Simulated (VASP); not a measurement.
Wanted: the native input for a VASP 6.6.1 run.

- Task: single point
- Functional: PBE
- Potentials or basis: VASP PAW PBE potentials, release 64 (Sc_sv, Hg, Sn_d)
- Cutoff: 400 eV
- k mesh: 3 × 3 × 3
- Occupations: gaussian, width 0.1 eV
- Spin: no spin polarisation
- Dipole correction: no
- Further INCAR settings: ALGO = Normal; EDIFF = 1e-06; NBANDS = 66

The structure of ScSnHg lies in POSCAR:

```
ScSnHg
1.0
    3.6615781900      6.3420394700      0.0000000000
   -3.6615790000      6.3420399300      0.0000000000
    0.0000000000      0.0000000000      4.4867530000
Sc Hg Sn
3 3 3
Direct
    0.5707180982      0.4337098670      0.5085584163
    0.4424519869      0.0013148822      0.4940031243
    0.0138673013      0.5727622449      0.4915271690
    0.2481397033      0.7529049423     -0.0011839297
    0.7486079015      0.0021909577      0.0046378751
   -0.0023475626      0.2475421713      0.0112807636
    0.6698446629      0.6722325555      0.0028757990
    0.3242747892      0.3323193343     -0.0019238857
    0.0067594178     -0.0036481155      0.5071928408
```

One way to write it, as run:

INCAR

```
SYSTEM = ScSnHg
ALGO = Normal
EDIFF = 1E-6
ENCUT = 400
GGA = PE
GGA_COMPAT = .False.
ISIF = 2
ISMEAR = 0
LASPH = .True.
LCHARG = .False.
LREAL = .False.
LWAVE = .False.
NBANDS = 66
NELM = 120
PREC = Accurate
SIGMA = 0.1
```

KPOINTS

```
k-points
0
Gamma
  3 3 3
  0 0 0
```

Potentials or basis: VASP PAW PBE potentials, release 64 (Sc_sv, Hg, Sn_d).

Launch:

```console
$ cat potpaw_PBE.64/Sc_sv/POTCAR potpaw_PBE.64/Hg/POTCAR potpaw_PBE.64/Sn_d/POTCAR > POTCAR
$ mpirun -np 1 vasp_std > vasp.out
```

It gave:

```json
{
 "Pressure": "3.1 GPa",
 "Largest force": "0.701 eV/Å",
 "Band gap on the k mesh": "zero (an odd number of electrons rules out a gap without spin polarisation)"
}
```

Caveat: the k points lie up to 0.47 Å⁻¹ apart, too coarse for converged energies and pressures of a metal; spin-orbit coupling is left out, which moves the levels of the heavy elements.

Run time: 2.7 min on 1 thread of Intel Xeon 8481C (shared host), peak memory 0.31 GiB.
